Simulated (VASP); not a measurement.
**MoSeS: single point with HSE06**

The system is MoSeS, a slab with vacuum.

```
S Mo Se
1.0
     3.20802    0.00000    0.00000
    -1.60401    2.77823    0.00000
     0.00000    0.00000   24.76000
S Mo Se
1 1 1
Direct
  0.00000 0.00000 0.55962
  0.33333 0.66667 0.62077
  0.00000 0.00000 0.68911
```

- Program: VASP 6.6.1
- Task: single point
- Functional: HSE06
- Potentials or basis: VASP PAW PBE potentials, release 64 (S, Mo_sv, Se)
- Cutoff: 400 eV
- k mesh: 6 × 6 × 1
- Occupations: gaussian, width 0.04 eV
- Spin: no spin polarisation
- Dipole correction: yes
- Grid for exact exchange (PRECFOCK): Normal
- Further INCAR settings: ALGO = Normal; EDIFF = 1e-06; NBANDS = 20
- Share of exact exchange: 0.25
- Screening parameter: 0.2079 1/Å

| Item | Value |
| --- | --- |
| Largest force | 0.142 eV/Å |
| Band gap on the k mesh | 2.14 eV |

Forces on the atoms (eV/Å):
```
S    0.000  0.000 -0.030
Mo   0.000  0.000  0.142
Se   0.000  0.000 -0.112
```

Levels at points of the mesh, in eV from the valence-band top:
| k point | band 11 | band 12 | band 13 | band 14 | band 15 | band 16 |
| --- | --- | --- | --- | --- | --- | --- |
| (0.00, 0.00, 0.00) | -1.35 | -1.35 | -0.09 | 3.66 | 3.66 | 4.01 |
| (0.50, 0.00, 0.00) | -2.25 | -0.88 | -0.80 | 2.83 | 3.30 | 4.63 |

Wall time 21 min on 1 thread of Intel(R) Xeon(R) Platinum 8259CL CPU @ 2.50GHz (Skylake/Cascade Lake), with other jobs on the host, peak memory 0.43 GiB.

Caveat: the PAW data sets were made with another functional, which shifts forces and pressure a little.
